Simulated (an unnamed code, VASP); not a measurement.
## WC in VASP and in the unnamed code

Contents of INCAR:

```
PREC = Accurate
ENCUT = 520
EDIFF = 1E-6
ISMEAR = 0
SIGMA = 0.15
LREAL = False
LASPH = True
NELM = 100
ALGO = Normal
ISIF = 2
LWAVE = False
LCHARG = False
GGA = PS
NBANDS = 16
```

File KPOINTS:

```
Automatic mesh
0
Gamma
  24 24 22
```

File POSCAR:

```
WC
1.0
    2.7824771197      0.0000000000      0.0000000000
   -1.3912385599      2.5100998657      0.0000000000
    0.0000000000      0.0000000000      2.8276119040
W C
1 1
Direct
    0.0000000000      0.0000000000      0.0000000000
    0.6666666667      0.3333333333      0.5000000000
```

Input for the unnamed code:

```yaml
crystal:
  lattice:
    - [2.7824771197, 0.0, 0.0]
    - [-1.3912385599, 2.5100998657, 0.0]
    - [0.0, 0.0, 2.827611904]
  atoms:
    - { symbol: W, position: [0.0, 0.0, 0.0] }
    - { symbol: C, position: [0.6666666667, 0.3333333333, 0.5] }
basis:
  ecutwfc: 420
kpoints:
  mp_grid: { grid: [24, 24, 22] }
hamiltonian:
  xc: pbesol
scf:
  occupations: { method: gaussian, width: 0.15 }
output:
  forces: true
  stress: true
  eigenvalues: true
```

Change from the starting cell: strain -0.0400 x Voigt [1, 0, 0, 0, 0, 0], atoms carried along.

Alike in both runs: task single point; functional PBEsol; k mesh 24 × 24 × 22; occupations gaussian, width 0.15 eV; no spin polarisation.

|  | VASP | unnamed code |
| --- | --- | --- |
| version | VASP 6.6.1 | unnamed code |
| potentials or method | VASP PAW PBE potentials, release 64 (W_sv, C) | scalar-relativistic, plane waves, PAW |
| plane-wave cutoff (eV) | 520 | 420 |
| valence electrons in the cell | 18 | 18 |

VASP gave:

| Quantity | Value |
| --- | --- |
| gap on the k mesh at the Fermi level (eV) | none |
| pressure (GPa) | 19.3 |
| traceless stress, the component that is largest in VASP (GPa) | 17.16 |
| rms of the force components (eV/Å) | 0.159 |

Problem. Estimate the unnamed code's values.

Solution. gap on the k mesh at the Fermi level (eV): none; pressure (GPa): 17.8; traceless stress, the component that is largest in VASP (GPa): 17.23; rms of the force components (eV/Å): 0.155.

VASP's potentials were made for PBE, not for PBEsol. Atom by atom the forces differ by 0.003 eV/Å (rms over components). A gap of «none» marks a metal or a gap that the smearing closes.

Neither program's run includes spin-orbit coupling.

Cost of the runs:

- unnamed code: 35 s of wall time on 1 thread of an Arm Neoverse V2, started by `dft run input.yaml --threads 1 --pin off --max-ram 2560MiB --backend cpu --events-out ev --progress --plain --runs-dir out`.

Each time is that of a single run on a host shared with other jobs, which can slow it. A run may also have computed things that aren't shown. The unnamed code was a development build. These times show the scale of the cost.
